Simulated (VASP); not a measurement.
# InP in VASP: further runs

The runs below take InP through single point, with r2SCAN, PBE.

Everything below comes from runs of VASP 6.6.1. Logs are shortened: lines on timing, memory, paths and dates and some standing lists are left out, and cuts for length are marked.

### Step 1. The cell of the first run

The structure is trigonal, space group R3m (No. 160). The conventional cell has a = 4.094 Å, b = 4.094 Å, c = 10.353 Å, α = 90.00°, β = 90.00°, γ = 120.00°. In (site symmetry 3m) has 4 P at 2.53 to 2.55 Å within 3.3 Å. P (site symmetry 3m) has 4 In at 2.53 to 2.55 Å within 3.3 Å.

### Step 2. Single point, r2SCAN, non-collinear spin, zero start, spin-orbit coupling (epitaxial 111 strain -2.0%)

Contents of POSCAR:

```
InP
1.0
    0.0626561245      2.9573680066      2.9573680066
    2.9573680066      0.0626561245      2.9573680066
    2.9573680066      2.9573680066      0.0626561245
In P
1 1
Direct
    0.0018189870      0.0018189870      0.0018189870
    0.2481810130      0.2481810130      0.2481810130
```

Contents of INCAR.step1:

```
SYSTEM = InP
PREC     = Accurate       ! precision mode
ENCUT    = 520            ! plane-wave cutoff, eV
ISMEAR   = -1             ! smearing method
SIGMA    = 0.02           ! smearing width, eV
LREAL    = .FALSE.        ! projectors in reciprocal space
LASPH    = .TRUE.         ! aspherical terms in the spheres
NELM     = 150            ! most SCF steps
MAGMOM   = 0 0 0 0 0 0    ! initial moments
LSORBIT  = .TRUE.         ! spin-orbit coupling
GGA_COMPAT= .FALSE.      
NBANDS   = 30             ! bands
GGA      = PE             ! functional
ALGO     = Normal         ! electronic algorithm
EDIFF    = 1E-4           ! SCF threshold, eV
LWAVE    = .TRUE.         ! write WAVECAR
LCHARG   = .FALSE.        ! write CHGCAR
```

Contents of INCAR.step2:

```
SYSTEM = InP
PREC     = Accurate       ! precision mode
ENCUT    = 520            ! plane-wave cutoff, eV
EDIFF    = 1E-6           ! SCF threshold, eV
ISMEAR   = -1             ! smearing method
SIGMA    = 0.02           ! smearing width, eV
LREAL    = .FALSE.        ! projectors in reciprocal space
LASPH    = .TRUE.         ! aspherical terms in the spheres
NELM     = 150            ! most SCF steps
ALGO     = Normal         ! electronic algorithm
ISIF     = 2              ! what is computed and relaxed
LWAVE    = .FALSE.        ! write WAVECAR
LCHARG   = .FALSE.        ! write CHGCAR
MAGMOM   = 0 0 0 0 0 0    ! initial moments
LORBIT   = 11             ! projections on sites
LSORBIT  = .TRUE.         ! spin-orbit coupling
GGA_COMPAT= .FALSE.      
LORBMOM  = .TRUE.       
METAGGA  = R2SCAN         ! meta-GGA
LMIXTAU  = .TRUE.       
NBANDS   = 30             ! bands
ISTART   = 1
```

Contents of KPOINTS:

```
Automatic mesh
0
G
  8 8 8
  0 0 0
```

Potentials or basis: VASP PAW PBE potentials, release 64 (In_d, P).

Started as:

```bash
cat potpaw_PBE.64/In_d/POTCAR potpaw_PBE.64/P/POTCAR > POTCAR
cp INCAR.step1 INCAR
mpirun -np 1 vasp_ncl > vasp.out
cp INCAR.step2 INCAR
mpirun -np 1 vasp_ncl > vasp.out
```

OUTCAR:

```text
SYSTEM = InP
   PREC = Accurate
   ENCUT = 520
   EDIFF = 1E-6
   ISMEAR = -1
   LREAL = .FALSE.
   LASPH = .TRUE.
   NELM = 150
   ISIF = 2
   LORBIT = 11
   LSORBIT = .TRUE.
   METAGGA = R2SCAN
   ISTART = 1

 ion  position               nearest neighbor table
   1  0.002  0.002  0.002-   2 2.53   2 2.53   2 2.53   2 2.55
   2  0.248  0.248  0.248-   1 2.53   1 2.53   1 2.53   1 2.55

  LATTYP: Found a trigonal (rhomboedric) cell.
 ALAT       =     4.1828192458
 COS(alpha) =     0.5210695033

  Lattice vectors:

 A1 = (   0.0626561245,   2.9573680066,   2.9573680066)
 A2 = (   2.9573680066,   0.0626561245,   2.9573680066)
 A3 = (   2.9573680066,   2.9573680066,   0.0626561245)

Analysis of symmetry for initial positions (statically):
=====================================================================
 Subroutine PRICEL returns:
 Original cell was already a primitive cell.

 Routine SETGRP: Setting up the symmetry group for a
 trigonal (rhombohedral) supercell.

 Subroutine GETGRP returns: Found  6 space group operations
 (whereof  6 operations were pure point group operations)
 out of a pool of 12 trial point group operations.

The static configuration has the point symmetry C_3v.

Analysis of symmetry for dynamics (positions and initial velocities):
=====================================================================
 Subroutine PRICEL returns:
 Original cell was already a primitive cell.

 Routine SETGRP: Setting up the symmetry group for a
 trigonal (rhombohedral) supercell.

 Subroutine GETGRP returns: Found  6 space group operations
 (whereof  6 operations were pure point group operations)
 out of a pool of 12 trial point group operations.

The dynamic configuration has the point symmetry C_3v.

Analysis of structural, dynamic, and magnetic symmetry:
=====================================================================
 Subroutine PRICEL returns:
 Original cell was already a primitive cell.

 Routine SETGRP: Setting up the symmetry group for a
 trigonal (rhombohedral) supercell.

 Subroutine GETGRP returns: Found  6 space group operations
 (whereof  6 operations were pure point group operations)
 out of a pool of 12 trial point group operations.

The overall configuration has the point symmetry C_3v.

 Subroutine INISYM returns: Found  6 space group operations
 (whereof  6 operations are pure point group operations),
 and found     1 'primitive' translations

----------------------------------------------------------------------------------------

                                     Primitive cell

  volume of cell :      50.0867

  direct lattice vectors                    reciprocal lattice vectors
     0.062656124  2.957368007  2.957368007    -0.174539337  0.170918187  0.170918187
     2.957368007  0.062656124  2.957368007     0.170918187 -0.174539337  0.170918187
     2.957368007  2.957368007  0.062656124     0.170918187  0.170918187 -0.174539337

  length of vectors
     4.182819246  4.182819246  4.182819246     0.298144317  0.298144317  0.298144317

  position of ions in fractional coordinates (direct lattice)
     0.001818987  0.001818987  0.001818987
     0.248181013  0.248181013  0.248181013

  ion indices of the primitive-cell ions
   primitive index   ion index
                 1           1
                 2           2

----------------------------------------------------------------------------------------

 KPOINTS: Automatic mesh

Automatic generation of k-mesh.
 Grid dimensions read from file:
 generate k-points for:    8    8    8

 Generating k-lattice:

  Cartesian coordinates                     Fractional coordinates (reciprocal lattice)
    -0.021817417  0.021364773  0.021364773     0.125000000  0.000000000 -0.000000000
     0.021364773 -0.021817417  0.021364773     0.000000000  0.125000000 -0.000000000
     0.021364773  0.021364773 -0.021817417     0.000000000  0.000000000  0.125000000

  Length of vectors
     0.037268040  0.037268040  0.037268040

  Shift w.r.t. Gamma in fractional coordinates (k-lattice)
     0.000000000  0.000000000  0.000000000

 Subroutine IBZKPT returns following result:
 ===========================================

 Found    120 irreducible k-points:

[... 67 lines left out ...]
  Fermi-wavevector in a.u.,A,eV,Ry     =   1.163925  2.199499 18.432092  1.354721
  Thomas-Fermi vector in A             =   2.300469
   LORBIT       =     11    0 simple, 1 ext, 2 COOP (PROOUT), +10 PAW based schemes
   METAGGA = R2SCAN    functional components
   LHFCALC =     F    Hartree Fock is set to
   AEXX    =    0.0000 exact exchange contribution
   IVDW    =     0    specifies the selected vdW correction
   LEPSILON=     F    determine dielectric tensor
   LRPA    =     F    only Hartree local field effects (RPA)
  energy-cutoff  :      520.00
  volume of cell :       50.09
 maximum number of plane-waves:      2738
   NGX = 15   NGY = 15   NGZ = 15

 number of electron      17.9999998 magnetization       0.0000000     -0.0000000     -0.0000000

 number of electron      17.9999998 magnetization       0.0000000      0.0000000     -0.0000000

 Free energy of the ion-electron system (eV)
  ---------------------------------------------------
  ext. energy  EPLUGINS =         0.00000000
  ---------------------------------------------------
  free energy    TOTEN  =       -32.31297488 eV

  energy without entropy =      -32.31297488  energy(sigma->0) =      -32.31297488

 E-fermi :   5.5298     XC(G=0):  -9.9055

 val. band max:        5.1741933963   @ k =   0.0000   0.0000   0.0000
 cond. band min:       6.2306059653   @ k =   0.0000   0.0000   0.0000
 fundamental gap:      1.0564125690
 Fermi energy:         5.5297977954

 k-point     1 :       0.0000    0.0000    0.0000
  band No.  band energies     occupation
      1     -10.0415      1.00000
      2     -10.0415      1.00000
      3     -10.0390      1.00000
      4     -10.0390      1.00000
      5      -9.2644      1.00000
      6      -9.2644      1.00000
[... 781 lines left out ...]
     29      16.0433      0.00000
     30      16.0568      0.00000

 [... further k-points ...]

------------------------ aborting loop because EDIFF is reached ----------------------------------------

  FORCE on cell =-STRESS in cart. coord.  units (eV):
  Direction    XX          YY          ZZ          XY          YZ          ZX
  --------------------------------------------------------------------------------------
  -------------------------------------------------------------------------------------
  Total        0.5673957      0.5673957      0.5673957     -0.3215264     -0.3215264     -0.3215264
  in kB       18.1498993     18.1498993     18.1498993    -10.2850103    -10.2850103    -10.2850103
  external PRESSURE =      18.1498993 kB  Pullay stress =       0.0000000 kB

 VOLUME and BASIS-vectors are now :
 -----------------------------------------------------------------------------
  energy-cutoff  :      520.00
  volume of cell :       50.09
      direct lattice vectors                 reciprocal lattice vectors
     0.062656124  2.957368007  2.957368007    -0.174539337  0.170918187  0.170918187
     2.957368007  0.062656124  2.957368007     0.170918187 -0.174539337  0.170918187
     2.957368007  2.957368007  0.062656124     0.170918187  0.170918187 -0.174539337

 POSITION                                       TOTAL-FORCE (eV/Angst)
 -----------------------------------------------------------------------------------
      0.01087      0.01087      0.01087        -0.001894     -0.001894     -0.001894
      1.48348      1.48348      1.48348         0.001894      0.001894      0.001894
 -----------------------------------------------------------------------------------
    total drift:                                0.000005      0.000005      0.000005

  FREE ENERGIE OF THE ION-ELECTRON SYSTEM (eV)
  ---------------------------------------------------
  free  energy   TOTEN  =       -32.3129748780 eV

  energy  without entropy=      -32.3129748780  energy(sigma->0) =      -32.31297488

 orbital moment (x)

 # of ion     p       d       tot
 ----------------------------------------
  1        -0.000   0.000  -0.000
  2        -0.000   0.000  -0.000
 ----------------------------------------
           -0.000   0.000  -0.000

 orbital moment (y)

 # of ion     p       d       tot
 ----------------------------------------
  1         0.000   0.000   0.000
  2         0.000   0.000   0.000
 ----------------------------------------
            0.000   0.000   0.000

 orbital moment (z)

 # of ion     p       d       tot
 ----------------------------------------
  1         0.000   0.000   0.000
  2         0.000   0.000   0.000
 ----------------------------------------
            0.000   0.000   0.000

 Spin-Orbit-Coupling matrix elements

 Ion:    1  E_soc:     -0.0680593
 l=   1
     0.0000000    -0.0050318    -0.0050318
    -0.0050318     0.0000000    -0.0050318
    -0.0050318    -0.0050318     0.0000000
 l=   2
     0.0000000    -0.0012947     0.0000000    -0.0012947    -0.0050168
    -0.0012947     0.0000000    -0.0037626    -0.0012947    -0.0012542
     0.0000000    -0.0037626     0.0000000    -0.0037626     0.0000000
    -0.0012947    -0.0012947    -0.0037626     0.0000000    -0.0012542
    -0.0050168    -0.0012542     0.0000000    -0.0012542     0.0000000
 l=   3
     0.0000000     0.0000000     0.0000000     0.0000000     0.0000000     0.0000000     0.0000000
     0.0000000     0.0000000     0.0000000     0.0000000     0.0000000     0.0000000     0.0000000
     0.0000000     0.0000000     0.0000000     0.0000000     0.0000000     0.0000000     0.0000000
     0.0000000     0.0000000     0.0000000     0.0000000     0.0000000     0.0000000     0.0000000
     0.0000000     0.0000000     0.0000000     0.0000000     0.0000000     0.0000000     0.0000000
     0.0000000     0.0000000     0.0000000     0.0000000     0.0000000     0.0000000     0.0000000
     0.0000000     0.0000000     0.0000000     0.0000000     0.0000000     0.0000000     0.0000000

 Ion:    2  E_soc:     -0.0010325
 l=   1
     0.0000000    -0.0001721    -0.0001721
    -0.0001721     0.0000000    -0.0001721
    -0.0001721    -0.0001721     0.0000000
 l=   2
     0.0000000     0.0000000     0.0000000     0.0000000     0.0000000
     0.0000000     0.0000000     0.0000000     0.0000000     0.0000000
     0.0000000     0.0000000     0.0000000     0.0000000     0.0000000
     0.0000000     0.0000000     0.0000000     0.0000000     0.0000000
     0.0000000     0.0000000     0.0000000     0.0000000     0.0000000
 l=   3
     0.0000000     0.0000000     0.0000000     0.0000000     0.0000000     0.0000000     0.0000000
     0.0000000     0.0000000     0.0000000     0.0000000     0.0000000     0.0000000     0.0000000
     0.0000000     0.0000000     0.0000000     0.0000000     0.0000000     0.0000000     0.0000000
     0.0000000     0.0000000     0.0000000     0.0000000     0.0000000     0.0000000     0.0000000
     0.0000000     0.0000000     0.0000000     0.0000000     0.0000000     0.0000000     0.0000000
     0.0000000     0.0000000     0.0000000     0.0000000     0.0000000     0.0000000     0.0000000
     0.0000000     0.0000000     0.0000000     0.0000000     0.0000000     0.0000000     0.0000000

 total charge

# of ion       s       p       d       tot
------------------------------------------
    1        0.818   0.810   9.905  11.533
    2        1.017   1.521   0.000   2.537
--------------------------------------------------
tot          1.834   2.331   9.905  14.070

 magnetization (x)

# of ion       s       p       d       tot
------------------------------------------
    1        0.000   0.000   0.000   0.000
    2        0.000  -0.000   0.000  -0.000
--------------------------------------------------
tot          0.000   0.000   0.000   0.000

 magnetization (y)

# of ion       s       p       d       tot
------------------------------------------
    1        0.000  -0.000   0.000  -0.000
    2        0.000   0.000   0.000   0.000
--------------------------------------------------
tot          0.000  -0.000   0.000  -0.000

 magnetization (z)

# of ion       s       p       d       tot
------------------------------------------
    1        0.000   0.000   0.000   0.000
    2        0.000   0.000   0.000   0.000
--------------------------------------------------
tot          0.000   0.000   0.000   0.000
```

Wall time 19 min (1 thread of AMD EPYC 9R45 (Zen 5), shared host); peak memory 0.5 GiB.

What came out:

* Free energy: -32.3130 eV
* Pressure: 1.8 GPa
* Largest force: 0.003 eV/Å
* Net moment: 0.00 μB per cell
* Valence electrons inside the program's atomic spheres: In 11.53; P 2.54

Forces on the atoms (eV/Å):
```
In  -0.002 -0.002 -0.002
P    0.002  0.002  0.002
```

Moments on the atoms (μB; x, y, z):
```
In  0.00 0.00 0.00
P   0.00 0.00 0.00
```

Caveat: the cell differs from its parent crystal (epitaxial 111 strain -2.0%); the PAW data sets were made with another functional, which shifts forces and pressure a little.

### Step 3. Single point, PBE

This run uses another cell than the first one, of 25.77 Å³/atom, 1.029 times its volume.

Contents of INCAR:

```
  PREC = Accurate
  ENCUT = 520
  EDIFF = 1E-6
  ISMEAR = 0
  SIGMA = 0.01
  LREAL = False
  LASPH = True
  NELM = 60
  ALGO = Normal
  ISIF = 2
  LWAVE = False
  LCHARG = False
  GGA = PE
  NBANDS = 16
```

Contents of KPOINTS:

```
Automatic mesh
0
Gamma
  4 4 4
```

Contents of POSCAR:

```
InP
1.0
    0.0000000000      2.9537876348      2.9537876348
    2.9537876348      0.0000000000      2.9537876348
    2.9537876348      2.9537876348      0.0000000000
In P
1 1
Direct
    0.0000000000      0.0000000000      0.0000000000
    0.2500000000      0.2500000000      0.2500000000
```

Potentials or basis: VASP PAW PBE potentials, release 64 (In_d, P).

Started as:

```bash
cat potpaw_PBE.64/In_d/POTCAR potpaw_PBE.64/P/POTCAR > POTCAR
mpirun -np 1 vasp_std > vasp.out
```

Wall time 7.4 s (1 thread of Intel Xeon 8259CL, shared host); peak memory 0.17 GiB.

Results (log left out):

```
Free energy            : -8.2920 eV
Pressure               : 1.8 GPa
Band gap on the k mesh : 0.57 eV, direct
```

Levels at points of the mesh, in eV from the valence-band top:
```tsv
k point	band 7	band 8	band 9	band 10	band 11	band 12
(0.00, 0.00, 0.00)	0.00	0.00	0.00	0.57	4.06	4.06
(0.50, 0.00, 0.00)	-5.63	-0.94	-0.94	1.42	4.78	4.78
(0.50, 0.50, 0.00)	-5.67	-2.25	-2.25	1.78	2.25	9.07
```

Caveat: the k points lie up to 0.46 Å⁻¹ apart; spin-orbit coupling is left out, which moves the levels of the heavy elements.

(Part 1 of 2 ends here.)
